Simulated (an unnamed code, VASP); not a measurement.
One calculation of GaP, two programs

Contents of POSCAR:

```
GaP
1.0
    0.0000000000      2.7252500000      2.7252500000
    2.7252500000      0.0000000000      2.7252500000
    2.7252500000      2.7252500000      0.0000000000
Ga P
1 1
Direct
    0.0000000000      0.0000000000      0.0000000000
    0.7500000000      0.7500000000      0.7500000000
```

File INCAR.step1:

```
PREC = Accurate
ENCUT = 520
EDIFF = 1E-5
ISMEAR = -1
SIGMA = 0.05
LREAL = False
LASPH = True
NELM = 100
ALGO = Normal
ISIF = 2
LWAVE = True
NBANDS = 16
GGA = PE
```

Contents of INCAR.step2:

```
PREC = Accurate
ENCUT = 520
EDIFF = 1E-6
ISMEAR = -1
SIGMA = 0.05
LREAL = False
LASPH = True
NELM = 100
ALGO = Normal
ISIF = 2
LWAVE = False
LCHARG = True
GGA = PE
LHFCALC = True
HFSCREEN = 0.2079
PRECFOCK = Normal
LELF = True
LVHAR = True
NBANDS = 16
ISTART = 1
```

Contents of KPOINTS:

```
Automatic mesh
0
Gamma
  6 6 6
```

The input input.yaml:

```yaml
crystal:
  lattice:
    - [0.0, 2.72525, 2.72525]
    - [2.72525, 0.0, 2.72525]
    - [2.72525, 2.72525, 0.0]
  atoms:
    - { symbol: Ga, position: [0.0, 0.0, 0.0] }
    - { symbol: P, position: [0.75, 0.75, 0.75] }
kpoints:
  mp_grid: { grid: [6, 6, 6] }
scf:
  occupations: { method: fermi_dirac, width: 0.05 }
hamiltonian:
  xc: hse06
  pseudopotentials: { kind: all_electron, datasets: crystal }
output:
  forces: true
  stress: true
```

Alike in both runs: task single point; functional HSE06; k mesh 6 × 6 × 6; occupations fermi-dirac, width 0.05 eV; no spin polarisation.

|  | VASP | unnamed code |
| --- | --- | --- |
| version | VASP 6.6.1 | unnamed code |
| potentials or method | VASP PAW PBE potentials, release 64 (Ga_d, P), cutoff 520 eV | all-electron PAW datasets made for the crystal |

The unnamed code gave:

```
gap on the k mesh at the Fermi level (eV) : 2.29
least direct gap on the mesh (eV)         : 2.81
pressure (GPa)                            : 0.7
```

Which values does VASP return?

gap on the k mesh at the Fermi level (eV): 2.29; least direct gap on the mesh (eV): 2.80; pressure (GPa): 0.6.

The unnamed code ran all-electron here, and VASP with PAW potentials.

Time and hardware:

|  | VASP | unnamed code |
| --- | --- | --- |
| wall time | not given | 48 s |
| run on | 1 core | 2 threads |
| processor | Intel Xeon Platinum 8259CL (Skylake/Cascade Lake) | Intel Xeon Platinum 8375C (Ice Lake) |
| launch command | `mpirun -np 1 vasp_std > vasp.out` | `dft run input.yaml --threads 2 --pin off --max-ram 8192MiB --backend cpu --events-out ev --progress --plain --runs-dir out` |

Each run was timed once on a host shared with other jobs, which can slow it. A run may also have computed things that aren't shown. The unnamed code was a development build. These times show the scale of the cost.
